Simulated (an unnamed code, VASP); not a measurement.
# SiI in VASP and in the unnamed code

The input INCAR:

```
  ALGO = Normal
  EDIFF = 1E-7
  EDIFFG = -0.01
  ENCUT = 500
  GGA_COMPAT = False
  IBRION = 2
  ISIF = 3
  ISMEAR = -1
  LASPH = True
  LCHARG = False
  LREAL = False
  LWAVE = False
  NELM = 120
  NELMIN = 4
  NSW = 60
  PREC = Accurate
  SIGMA = 0.1
```

KPOINTS

```
k-points
0
Gamma
  5 5 5
```

The input POSCAR:

```
SiI
1.0
    0.0000000000      3.0346160000      3.0346160000
    3.0346160000      0.0000000000      3.0346160000
    3.0346160000      3.0346160000      0.0000000000
Si I
1 1
Direct
    0.0000000000      0.0000000000      0.0000000000
    0.2500000000      0.2500000000      0.2500000000
```

Input for the unnamed code:

```yaml
crystal:
  lattice:
    - [0.0, 3.034616, 3.034616]
    - [3.034616, 0.0, 3.034616]
    - [3.034616, 3.034616, 0.0]
  atoms:
    - { symbol: Si, position: [0.0, 0.0, 0.0] }
    - { symbol: I, position: [0.25, 0.25, 0.25] }
  symmetry: { tolerance: 0.0003 }
kpoints:
  mp_grid: { grid: [5, 5, 5], shift: [0, 0, 0] }
magnetization:
  spin_polarized: false
scf:
  occupations: { method: fermi_dirac }
hamiltonian:
  pseudopotentials: { kind: paw }
  xc: lda
basis:
  ecutwfc: 420
output:
  forces: true
  stress: true
  eigenvalues: true
relax:
  max_steps: 40
  cell: {}
```

Alike in both runs: task relaxation of cell and atoms; functional LDA; k mesh 5 × 5 × 5; no spin polarisation.

|  | VASP | unnamed code |
| --- | --- | --- |
| version | VASP 6.6.1 | unnamed code |
| potentials or method | VASP PAW LDA potentials, release 64 (Si, I), cutoff 500 eV | PAW plane waves |
| occupations | fermi-dirac, width 0.1 eV | fermi-dirac |
| valence electrons in the cell | 11 | 21 |

```csv
,VASP,unnamed code,unnamed code less VASP
"gap on the k mesh at the Fermi level, each at its own relaxed structure (eV)",none,none,-
relaxed volume (Å³/atom),37.87,37.82,-0.048
relaxed cell length with the largest relative difference (Å),4.749,4.747,-0.0020
```

LDA's correlation is that of Perdew and Zunger in VASP and of Perdew and Wang (1992) in the unnamed code. A gap of «none» marks a metal or a gap that the smearing closes. VASP's potentials hold 11 valence electrons a cell and the unnamed code's 21, so a difference there can come from the potentials and not from the codes.

Spin-orbit coupling is off throughout. Noted on VASP's run: the volume moved by over 15 %.
